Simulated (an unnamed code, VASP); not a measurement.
# Cu3BPd3 in VASP and in the unnamed code

Contents of INCAR:

```
  PREC = Accurate
  ENCUT = 520
  EDIFF = 1E-8
  ISMEAR = -1
  SIGMA = 0.05
  LREAL = Auto
  LASPH = T
  NELM = 80
  ALGO = Normal
  ISIF = 2
  LWAVE = F
  LCHARG = F
  GGA = PE
  LEFG = T
  NBANDS = 152
```

KPOINTS

```
Automatic mesh
0
Gamma
  5 5 5
```

POSCAR

```
Cu3BPd3
1.0
    0.0000000000      5.5680000000      5.5680000000
    5.5680000000      0.0000000000      5.5680000000
    5.5680000000      5.5680000000      0.0000000000
Cu B Pd
12 4 12
Direct
    0.8337000000      0.8337000000      0.8337000000
    0.7511000000      0.4163000000      0.4163000000
    0.8337000000      0.8337000000      0.4989000000
    0.4163000000      0.7511000000      0.4163000000
    0.4989000000      0.8337000000      0.8337000000
    0.4163000000      0.4163000000      0.4163000000
    0.8337000000      0.4989000000      0.8337000000
    0.4163000000      0.4163000000      0.7511000000
    0.6250000000      0.6250000000      0.6250000000
    0.1250000000      0.6250000000      0.6250000000
    0.6250000000      0.6250000000      0.1250000000
    0.6250000000      0.1250000000      0.6250000000
    0.1250000000      0.1250000000      0.1250000000
    0.6250000000      0.1250000000      0.1250000000
    0.1250000000      0.1250000000      0.6250000000
    0.1250000000      0.6250000000      0.1250000000
    0.4458200000      0.0541800000      0.0541800000
    0.8041800000      0.1958200000      0.8041800000
    0.0541800000      0.4458200000      0.4458200000
    0.1958200000      0.8041800000      0.1958200000
    0.0541800000      0.4458200000      0.0541800000
    0.8041800000      0.8041800000      0.1958200000
    0.4458200000      0.0541800000      0.4458200000
    0.1958200000      0.1958200000      0.8041800000
    0.8041800000      0.1958200000      0.1958200000
    0.0541800000      0.0541800000      0.4458200000
    0.1958200000      0.8041800000      0.8041800000
    0.4458200000      0.4458200000      0.0541800000
```

Input for the unnamed code:

```yaml
crystal:
  lattice:
    - [0.0, 5.568, 5.568]
    - [5.568, 0.0, 5.568]
    - [5.568, 5.568, 0.0]
  atoms:
    - { symbol: Cu, position: [0.8337, 0.8337, 0.8337] }
    - { symbol: Cu, position: [0.7511, 0.4163, 0.4163] }
    - { symbol: Cu, position: [0.8337, 0.8337, 0.4989] }
    - { symbol: Cu, position: [0.4163, 0.7511, 0.4163] }
    - { symbol: Cu, position: [0.4989, 0.8337, 0.8337] }
    - { symbol: Cu, position: [0.4163, 0.4163, 0.4163] }
    - { symbol: Cu, position: [0.8337, 0.4989, 0.8337] }
    - { symbol: Cu, position: [0.4163, 0.4163, 0.7511] }
    - { symbol: Cu, position: [0.625, 0.625, 0.625] }
    - { symbol: Cu, position: [0.125, 0.625, 0.625] }
    - { symbol: Cu, position: [0.625, 0.625, 0.125] }
    - { symbol: Cu, position: [0.625, 0.125, 0.625] }
    - { symbol: B, position: [0.125, 0.125, 0.125] }
    - { symbol: B, position: [0.625, 0.125, 0.125] }
    - { symbol: B, position: [0.125, 0.125, 0.625] }
    - { symbol: B, position: [0.125, 0.625, 0.125] }
    - { symbol: Pd, position: [0.44582, 0.05418, 0.05418] }
    - { symbol: Pd, position: [0.80418, 0.19582, 0.80418] }
    - { symbol: Pd, position: [0.05418, 0.44582, 0.44582] }
    - { symbol: Pd, position: [0.19582, 0.80418, 0.19582] }
    - { symbol: Pd, position: [0.05418, 0.44582, 0.05418] }
    - { symbol: Pd, position: [0.80418, 0.80418, 0.19582] }
    - { symbol: Pd, position: [0.44582, 0.05418, 0.44582] }
    - { symbol: Pd, position: [0.19582, 0.19582, 0.80418] }
    - { symbol: Pd, position: [0.80418, 0.19582, 0.19582] }
    - { symbol: Pd, position: [0.05418, 0.05418, 0.44582] }
    - { symbol: Pd, position: [0.19582, 0.80418, 0.80418] }
    - { symbol: Pd, position: [0.44582, 0.44582, 0.05418] }
kpoints:
  mp_grid: { grid: [5, 5, 5] }
scf:
  occupations: { method: fermi_dirac, width: 0.05 }
hamiltonian:
  xc: pbe
  pseudopotentials: { kind: paw }
output:
  forces: true
  stress: true
  populations: true
  efg:
    quadrupole_moments_barn: { Cu: -0.22, B: 0.04059, Pd: 0.66 }
    contact_densities: true
  write_density: true
  write_potential: true
  elf: true
  volumetric_format: npy
```

Alike in both runs: task electric field gradients; functional PBE; k mesh 5 × 5 × 5; occupations fermi-dirac, width 0.05 eV; no spin polarisation.

```csv
,VASP,unnamed code
version,VASP 6.6.1,unnamed code
potentials or method,"VASP PAW PBE potentials, release 64 (Cu, B, Pd)","plane-wave PAW, scalar-relativistic"
plane-wave cutoff (eV),520,420
valence electrons in the cell,264,456
```

VASP gave:

```
pressure (GPa)                                       : 5.5
rms of the force components (eV/Å)                   : 0.076
size of Vzz on the site where it differs most (V/Å²) : 29.5
```

Q: Estimate the unnamed code's values.

A: Pressure (GPa): 5.3; rms of the force components (eV/Å): 0.085; size of Vzz on the site where it differs most (V/Å²): 24.2.

Atom by atom the forces differ by 0.010 eV/Å (rms over components). One of these differences is far larger than is usual between the two programs; its cause wasn't traced. With one functional, cell and mesh, what is left measures potentials, basis and numerics. VASP's potentials hold 264 valence electrons a cell and the unnamed code's 456, so a difference there can come from the potentials and not from the codes.

Cost of the runs:

- unnamed code: 101 s of wall time on 2 threads of an Intel Xeon at 2.5 GHz (Skylake/Cascade Lake), started by `dft run input.yaml --threads 2 --pin off --max-ram 5120MiB --backend cpu --events-out ev --progress --plain --runs-dir out`.

Each time is that of a single run on a shared host, so it is rough. A run may also have computed things that aren't shown. The unnamed code was a development build. These times show the scale of the cost.
